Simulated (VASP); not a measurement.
Runs of VASP 6.6.1 on Bi4Te. The structure is that of space group Im-3m (No. 229), or close to it. The cells are those of the table. The cell was generated, and may not be a known phase.

| task | cell | k mesh | cutoff (eV) | gap on the mesh (eV) | pressure (GPa) | relaxed volume (Å³/atom) |
| --- | --- | --- | --- | --- | --- | --- |
| single point | a = 6.247 Å, angles 109.5°, 5 atoms | 4 × 4 × 4 | 520 | none | 0.2 | - |
| single point | a = 5.924 Å, angles 109.5°, 5 atoms | 4 × 4 × 4 | 520 | none | (a) | - |
| relaxation of cell and atoms | relaxed from a = 5.924 Å, angles 109.5°, 5 atoms | 4 × 4 × 4 | 600 | none | 0.0 | 37.68 |
| relaxation of cell and atoms | relaxed from a = 6.247 Å, angles 109.5°, 5 atoms | 8 × 8 × 8 | 600 | none | 0.0 | (b) |
| single point | a = 6.267 Å, angles 109.5°, 5 atoms | 8 × 8 × 8 | 520 | none | -0.1 | - |

Alike in all rows: level PBE; potentials or basis VASP PAW PBE potentials, release 64 (Bi_d, Te); no spin polarisation; smearing gaussian 0.1 eV.

Question: Fill in the values left out.

Answer: (a) 9.8; (b) 37.87.

Caveats: spin-orbit coupling is left out, which moves the levels of the heavy elements; the cell stands under pressure (at least some runs); the volume moved by over 15 % at a fixed basis, so the end points are rough (at least some runs).

A k mesh can miss the band edges, and the runs leave out spin-orbit coupling on Bi, Te.

A gap of «none» marks levels without a gap at the run's occupations.

Wall times with 5 atoms in the input: PBE single point (3 runs), 90 s to 5.9 min each; PBE cell relaxation (2 runs), 6.3 to 17 min each. They ran on one MPI rank of virtual AMD Turin. Launch command: `mpirun -np 1 vasp_std > vasp.out`. This isn't a like-for-like benchmark. The hosts were shared with other jobs, which can slow a run.
